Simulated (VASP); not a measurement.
# Zr3Se4 in VASP: a series of runs

Zr3Se4 is run at these levels: LDA; tasks: single point.

Everything below comes from runs of VASP 6.6.1. Logs are shortened: lines on timing, memory, paths and dates and some standing lists are left out, and cuts for length are marked.

## 1. The cell of the first run

The structure is orthorhombic, space group Cmmm (No. 65). The conventional cell has a = 7.807 Å, b = 10.602 Å, c = 3.727 Å, α = 90.00°, β = 90.00°, γ = 90.00°. Within 3.5 Å of Zr (site symmetry 2/m) lie 6 Se at 2.65 to 2.70 Å. Within 3.8 Å of Zr (site symmetry mmm) lie 6 Se at 2.74 to 2.80 Å and 10 Zr at 3.73 to 3.78 Å. Within 3.5 Å of Se (site symmetry 2mm) lie 4 Zr at 2.65 to 2.74 Å. Within 4.0 Å of Se (site symmetry m2m) lie 5 Zr at 2.70 to 2.80 Å and 12 Se at 3.65 to 3.92 Å.

## 2. Single point, LDA

Input file INCAR:

```
ALGO = Normal
EDIFF = 1E-6
ENCUT = 500
GGA = CA
GGA_COMPAT = F
ISIF = 2
ISMEAR = -1
LASPH = T
LCHARG = F
LREAL = F
LWAVE = F
NBANDS = 39
NELM = 120
PREC = Accurate
SIGMA = 0.02
```

Input file KPOINTS:

```
k-points
0
Gamma
  5 5 9
```

Input file POSCAR:

```
Zr3Se4
1.0
    3.9036609734     -5.3012419579      0.0000000000
    3.9036609734      5.3012419579      0.0000000000
    0.0000000000      0.0000000000      3.7270264906
Zr Se
3 4
Direct
    0.5000000000      0.0000000000      0.0000000000
    0.0000000000      0.0000000000      0.5000000000
    0.0000000000      0.5000000000      0.0000000000
    0.2575210000      0.2575210000      0.0000000000
    0.2641490000      0.7358510000      0.5000000000
    0.7424790000      0.7424790000      0.0000000000
    0.7358510000      0.2641490000      0.5000000000
```

Potentials or basis: VASP PAW LDA potentials, release 64 (Zr_sv, Se).

Command:

```
> cat potpaw_LDA.64/Zr_sv/POTCAR potpaw_LDA.64/Se/POTCAR > POTCAR
> mpirun -np 1 vasp_std > vasp.out
```

OUTCAR:

```text
EDIFF = 1E-6
   ENCUT = 500
   GGA = CA
   ISIF = 2
   ISMEAR = -1
   LASPH = T
   LREAL = F
   NELM = 120
   PREC = Accurate

 ion  position               nearest neighbor table
   1  0.500  0.000  0.000-   4 2.65   6 2.65   5 2.70   7 2.70   5 2.70   7 2.70   2 3.78   2 3.78
                             2 3.78   2 3.78
   2  0.000  0.000  0.500-   4 2.74   6 2.74   4 2.74   6 2.74   5 2.80   7 2.80   1 3.78   3 3.78
                             1 3.78   3 3.78   3 3.78   3 3.78   1 3.78   1 3.78
   3  0.000  0.500  0.000-   4 2.65   6 2.65   5 2.70   7 2.70   5 2.70   7 2.70   2 3.78   2 3.78
                             2 3.78   2 3.78
   4  0.258  0.258  0.000-   1 2.65   3 2.65   2 2.74   2 2.74
   5  0.264  0.736  0.500-   1 2.70   3 2.70   1 2.70   3 2.70   2 2.80
   6  0.742  0.742  0.000-   1 2.65   3 2.65   2 2.74   2 2.74
   7  0.736  0.264  0.500-   1 2.70   3 2.70   1 2.70   3 2.70   2 2.80

  LATTYP: Found a base centered orthorhombic cell.
 ALAT       =     7.8073219468
 B/A-ratio  =     1.3580180231
 C/A-ratio  =     0.4773757911

  Lattice vectors:

 A1 = (   3.9036609734,  -5.3012419579,   0.0000000000)
 A2 = (   3.9036609734,   5.3012419579,   0.0000000000)
 A3 = (   0.0000000000,   0.0000000000,   3.7270264906)

Analysis of symmetry for initial positions (statically):
=====================================================================
 Subroutine PRICEL returns:
 Original cell was already a primitive cell.

 Routine SETGRP: Setting up the symmetry group for a
 base centered orthorhombic supercell.

 Subroutine GETGRP returns: Found  8 space group operations
 (whereof  8 operations were pure point group operations)
 out of a pool of  8 trial point group operations.

The static configuration has the point symmetry D_2h.

Analysis of symmetry for dynamics (positions and initial velocities):
=====================================================================
 Subroutine PRICEL returns:
 Original cell was already a primitive cell.

 Routine SETGRP: Setting up the symmetry group for a
 base centered orthorhombic supercell.

 Subroutine GETGRP returns: Found  8 space group operations
 (whereof  8 operations were pure point group operations)
 out of a pool of  8 trial point group operations.

The dynamic configuration has the point symmetry D_2h.

 Subroutine INISYM returns: Found  8 space group operations
 (whereof  8 operations are pure point group operations),
 and found     1 'primitive' translations

----------------------------------------------------------------------------------------

                                     Primitive cell

  volume of cell :     154.2560

  direct lattice vectors                    reciprocal lattice vectors
     3.903660973 -5.301241958  0.000000000     0.128084893 -0.094317521  0.000000000
     3.903660973  5.301241958  0.000000000     0.128084893  0.094317521  0.000000000
     0.000000000  0.000000000  3.727026491     0.000000000  0.000000000  0.268310408

  length of vectors
     6.583444030  6.583444030  3.727026491     0.159064561  0.159064561  0.268310408

  position of ions in fractional coordinates (direct lattice)
     0.500000000  0.000000000  0.000000000
     0.000000000  0.000000000  0.500000000
     0.000000000  0.500000000  0.000000000
     0.257521000  0.257521000  0.000000000
     0.264149000  0.735851000  0.500000000
     0.742479000  0.742479000  0.000000000
     0.735851000  0.264149000  0.500000000

  ion indices of the primitive-cell ions
   primitive index   ion index
                 1           1
                 2           2
                 3           3
                 4           4
                 5           5
                 6           6
                 7           7

----------------------------------------------------------------------------------------

 KPOINTS: k-points

Automatic generation of k-mesh.
 Grid dimensions read from file:
 generate k-points for:    5    5    9

 Generating k-lattice:

  Cartesian coordinates                     Fractional coordinates (reciprocal lattice)
     0.025616979 -0.018863504  0.000000000     0.200000000 -0.000000000  0.000000000
     0.025616979  0.018863504  0.000000000    -0.000000000  0.200000000  0.000000000
     0.000000000  0.000000000  0.029812268     0.000000000  0.000000000  0.111111111

  Length of vectors
     0.031812912  0.031812912  0.029812268

  Shift w.r.t. Gamma in fractional coordinates (k-lattice)
     0.000000000  0.000000000  0.000000000

 Subroutine IBZKPT returns following result:
 ===========================================

 Found     45 irreducible k-points:

 Following reciprocal coordinates:
            Coordinates               Weight
  0.000000  0.000000  0.000000      1.000000
  0.200000  0.000000  0.000000      4.000000
  0.400000  0.000000  0.000000      4.000000
  0.200000  0.200000  0.000000      2.000000
  0.400000  0.200000  0.000000      4.000000
 -0.400000  0.200000  0.000000      4.000000
[... 16 lines left out ...]
  0.400000  0.200000  0.222222      8.000000
 -0.400000  0.200000  0.222222      8.000000
 [... further k-points ...]
   k-points           NKPTS =     45   k-points in BZ     NKDIM =     45   number of bands    NBANDS=     39
   number of dos      NEDOS =    301   number of ions     NIONS =      7
   total plane-waves  NPLWV =  64512
   dimension x,y,z NGX =    48 NGY =   48 NGZ =   28
   dimension x,y,z NGXF=    96 NGYF=   96 NGZF=   56
   ions per type =               3   4
   NGX,Y,Z   is equivalent  to a cutoff of  12.12, 12.12, 12.49 a.u.
   NGXF,Y,Z  is equivalent  to a cutoff of  24.24, 24.24, 24.98 a.u.
 SYSTEM =  unknown system
   PREC   = accura    normal or accurate (medium, high low for compatibility)
   ISTART =      0    job   : 0-new  1-cont  2-samecut
   ICHARG =      2    charge: 1-file 2-atom 10-const
   ISPIN  =      1    spin polarized calculation?
   LNONCOLLINEAR =      F non collinear calculations
   LSORBIT =      F    spin-orbit coupling
   LASPH  =      T    aspherical Exc in radial PAW
   ENCUT  =  500.0 eV  36.75 Ry    6.06 a.u.  12.00 12.00  6.80*2*pi/ulx,y,z
   NELM   =    120;   NELMIN=  2; NELMDL= -5     # of ELM steps
   EDIFF  = 0.1E-05   stopping-criterion for ELM
   LREAL  =      F    real-space projection
   EDIFFG = 0.1E-04   stopping-criterion for IOM
   NSW    =      0    number of steps for IOM
   IBRION =     -1    ionic relax: 0-MD 1-quasi-New 2-CG
   NFREE  =      0    steps in history (QN), initial steepest desc. (CG)
   ISIF   =      2    stress and relaxation
   ISYM   =      2    0-nonsym 1-usesym 2-fastsym
   POTIM  = 0.5000    time-step for ionic-motion
   TEBEG  =    0.0;   TEEND  =   0.0 temperature during run
   PSTRESS=    0.0 pullay stress
   NELECT =      60.0000    total number of electrons
   NUPDOWN=      -1.0000    fix difference up-down
   EMIN   =  10.00;   EMAX   =-10.00  energy-range for DOS
   EFERMI =   0.00;   METHOD = LEGACY
   ISMEAR =    -1;   SIGMA  =   0.02  broadening in eV -4-tet -1-fermi 0-gaus
   EFERMI_NEDOS =   21; number of points for ismear=-14 and -15
   IALGO  =     38    algorithm
   IMIX   =      4    mixing-type and parameters
     AMIX     =   0.40;   BMIX     =  1.00
     AMIX_MAG =   1.60;   BMIX_MAG =  1.00
  volume/ion in A,a.u.               =      22.04       148.71
  Fermi-wavevector in a.u.,A,eV,Ry     =   1.195027  2.258274 19.430349  1.428090
  Thomas-Fermi vector in A             =   2.331003
   LORBIT       =      0    0 simple, 1 ext, 2 COOP (PROOUT), +10 PAW based schemes
   GGA     = CA    functional components
   LHFCALC =     F    Hartree Fock is set to
   AEXX    =    0.0000 exact exchange contribution
   IVDW    =     0    specifies the selected vdW correction
   LEPSILON=     F    determine dielectric tensor
   LRPA    =     F    only Hartree local field effects (RPA)
 non-spin polarized calculation
  energy-cutoff  :      500.00
  volume of cell :      154.26
 maximum number of plane-waves:      3938
   NGX = 23   NGY = 23   NGZ = 13

 number of electron      59.9999996 magnetization

 Free energy of the ion-electron system (eV)
  ---------------------------------------------------
  ext. energy  EPLUGINS =         0.00000000
  ---------------------------------------------------
  free energy    TOTEN  =       -54.24162096 eV

  energy without entropy =      -54.23690299  energy(sigma->0) =      -54.23926197

 E-fermi :   7.5715     XC(G=0): -10.6812

 val. band max:        7.5657271692   @ k =   0.4000   0.4000   0.1111
 cond. band min:       7.5763812230   @ k =   0.0000   0.0000   0.0000
 fundamental gap:      0.0106540537
 Fermi energy:         7.5714641820

 k-point     1 :       0.0000    0.0000    0.0000
  band No.  band energies     occupation
      1     -42.1809      2.00000
      2     -42.1760      2.00000
      3     -41.9074      2.00000
      4     -20.5501      2.00000
      5     -20.4599      2.00000
      6     -20.3969      2.00000
[... 31 lines left out ...]
     38       9.6513      0.00000
     39       9.8195      0.00000

 k-point     2 :       0.2000    0.0000    0.0000
  band No.  band energies     occupation
      1     -42.1805      2.00000
      2     -42.1765      2.00000
      3     -41.9075      2.00000
      4     -20.5368      2.00000
      5     -20.4602      2.00000
      6     -20.3947      2.00000
[... 31 lines left out ...]
     38       9.5695      0.00000
     39       9.7613      0.00000

 k-point     3 :       0.4000    0.0000    0.0000
  band No.  band energies     occupation
      1     -42.1792      2.00000
      2     -42.1777      2.00000
      3     -41.9076      2.00000
      4     -20.5062      2.00000
      5     -20.4694      2.00000
      6     -20.3917      2.00000
[... 832 lines left out ...]
 k-point    23 :       0.4000    0.2000    0.2222
  band No.  band energies     occupation
      1     -42.1757      2.00000
      2     -42.1743      2.00000
      3     -41.9044      2.00000
      4     -20.4861      2.00000
      5     -20.4573      2.00000
      6     -20.4219      2.00000
[... 31 lines left out ...]
     38       9.4240      0.00000
     39       9.7024      0.00000

 k-point    24 :      -0.4000    0.2000    0.2222
  band No.  band energies     occupation
      1     -42.1769      2.00000
      2     -42.1731      2.00000
      3     -41.9044      2.00000
      4     -20.5106      2.00000
      5     -20.4382      2.00000
      6     -20.4293      2.00000
[... 31 lines left out ...]
     38       9.6444      0.00000
     39      10.0459      0.00000

 [... further k-points ...]

------------------------ aborting loop because EDIFF is reached ----------------------------------------

  FORCE on cell =-STRESS in cart. coord.  units (eV):
  Direction    XX          YY          ZZ          XY          YZ          ZX
  --------------------------------------------------------------------------------------
  -------------------------------------------------------------------------------------
  Total       -4.1126105     -4.2626202     -3.5124765      0.0000000      0.0000000      0.0000000
  in kB      -42.7155465    -44.2736191    -36.4822663      0.0000000      0.0000000      0.0000000
  external PRESSURE =     -41.1571440 kB  Pullay stress =       0.0000000 kB

 VOLUME and BASIS-vectors are now :
 -----------------------------------------------------------------------------
  energy-cutoff  :      500.00
  volume of cell :      154.26
      direct lattice vectors                 reciprocal lattice vectors
     3.903660973 -5.301241958  0.000000000     0.128084893 -0.094317521  0.000000000
     3.903660973  5.301241958  0.000000000     0.128084893  0.094317521  0.000000000
     0.000000000  0.000000000  3.727026491     0.000000000  0.000000000  0.268310408

 POSITION                                       TOTAL-FORCE (eV/Angst)
 -----------------------------------------------------------------------------------
      1.95183     -2.65062      0.00000        -0.000000      0.000000      0.000000
      0.00000      0.00000      1.86351         0.000000      0.000000      0.000000
      1.95183      2.65062      0.00000         0.000000      0.000000      0.000000
      2.01055      0.00000      0.00000        -0.117584      0.000000      0.000000
      3.90366      2.50061      1.86351         0.000000      0.062471     -0.000000
      5.79677      0.00000      0.00000         0.117584      0.000000     -0.000000
      3.90366     -2.50061      1.86351         0.000000     -0.062471      0.000000
 -----------------------------------------------------------------------------------
    total drift:                               -0.000000      0.000000      0.000000

  FREE ENERGIE OF THE ION-ELECTRON SYSTEM (eV)
  ---------------------------------------------------
  free  energy   TOTEN  =       -54.2416209559 eV

  energy  without entropy=      -54.2369029899  energy(sigma->0) =      -54.23926197
```

Run time: 5.8 min. Hardware: 1 thread of Oxide Virtual Turin-like, shared host; peak memory 0.29 GiB.

Results:

| Item | Value |
| --- | --- |
| Free energy | -54.2416 eV |
| Pressure | -4.1 GPa |
| Largest force | 0.118 eV/Å |
| Band gap on the k mesh | zero (bands 30 and 31 overlap by 1.05 eV) |

Forces in eV/Å, atoms in the order of the input:
```
Zr   0.000  0.000  0.000
Zr   0.000  0.000  0.000
Zr   0.000  0.000  0.000
Se  -0.118  0.000  0.000
Se   0.000  0.062  0.000
Se   0.118  0.000  0.000
Se   0.000 -0.062  0.000
```

Stress tensor (GPa, compression positive):
```
-4.27  0.00  0.00
 0.00 -4.43  0.00
 0.00  0.00 -3.65
```

Levels at points of the mesh, in eV from the Fermi level:
```tsv
k point	band 28	band 29	band 30	band 31	band 32	band 33
(0.00, 0.00, 0.00)	-1.79	-1.54	-0.60	-0.29	-0.01	0.00
```

Caveat: the cell stands under tension.

(Part 1 of 2 ends here.)
